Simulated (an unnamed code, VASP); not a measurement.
**Two plane-wave programs on CoO**

The input POSCAR:

```
CoO
1.0
    3.1976460000      0.0000000000      0.0000000000
   -1.5988230000      2.7692420000      0.0000000000
    0.0000000000      0.0000000000      5.2287100000
Co O
2 2
Direct
    0.0000000000      0.0000000000      0.0034740000
    0.3333333333      0.6666666667      0.5033620000
    0.0000000000      0.0000000000      0.3716090000
    0.3333333333      0.6666666667      0.8715560000
```

INCAR.step1

```
SYSTEM = CoO
ALGO = Normal
EDIFF = 1E-5
ENCUT = 660
GGA = PE
GGA_COMPAT = .False.
ISMEAR = -1
ISPIN = 2
LASPH = .True.
LCHARG = .False.
LMAXMIX = 4
LREAL = .False.
LWAVE = .True.
MAGMOM = 3.2 3.2 0 0
NBANDS = 27
NELM = 200
PREC = Accurate
SIGMA = 0.05
```

The input INCAR.step2:

```
SYSTEM = CoO
ALGO = Normal
EDIFF = 1E-6
ENCUT = 660
GGA_COMPAT = .False.
ISIF = 2
ISMEAR = -1
ISPIN = 2
ISTART = 1
LASPH = .True.
LCHARG = .True.
LELF = .True.
LMAXMIX = 4
LMIXTAU = .True.
LORBIT = 11
LREAL = .False.
LVHAR = .True.
LWAVE = .False.
MAGMOM = 3.2 3.2 0 0
METAGGA = R2SCAN
NBANDS = 27
NELM = 200
PREC = Accurate
SIGMA = 0.05
```

Contents of KPOINTS:

```
k-points
0
Gamma
  8 8 4
  0 0 0
```

Input for the unnamed code:

```yaml
crystal:
  lattice:
    - [3.197646, 0.0, 0.0]
    - [-1.598823, 2.769242, 0.0]
    - [0.0, 0.0, 5.22871]
  atoms:
    - { symbol: Co, position: [0.0, 0.0, 0.003474] }
    - { symbol: Co, position: [0.3333333333333333, 0.6666666666666666, 0.503362] }
    - { symbol: O, position: [0.0, 0.0, 0.371609] }
    - { symbol: O, position: [0.3333333333333333, 0.6666666666666666, 0.871556] }
basis:
  ecutwfc: 761.918814887664
kpoints:
  mp_grid:
    grid: [8, 8, 4]
hamiltonian:
  xc: r2scan
magnetization:
  spin_polarized: true
  per_species:
    Co: 3.2
scf:
  n_extra_bands: 12
  occupations:
    method: fermi_dirac
    width: 0.05
```

Alike in both runs: task single point; functional r2SCAN; k mesh 8 × 8 × 4; occupations fermi-dirac, width 0.05 eV; collinear spin.

|  | VASP | unnamed code |
| --- | --- | --- |
| version | VASP 6.6.1 | unnamed code |
| potentials or method | VASP PAW PBE potentials, release 64 (Co, O), cutoff 660 eV | plane waves, PAW |
| valence electrons in the cell | 30 | 46 |

```csv
,VASP,unnamed code,unnamed code less VASP
net moment per atom (μB),1.50,0.00,-1.500
size of the moment on the site where the two differ most (μB),2.63,2.33,-0.302
```

The net moments are unlike, so the other rows may belong to different states. VASP's potentials were made for PBE, not for r2SCAN. Site moments also hang on the region over which each program counts them. VASP's potentials hold 30 valence electrons a cell and the unnamed code's 46, so a difference there can come from the potentials and not from the codes. The unnamed code's warnings: given moment on shells, seeded moment not kept, stability check not made.
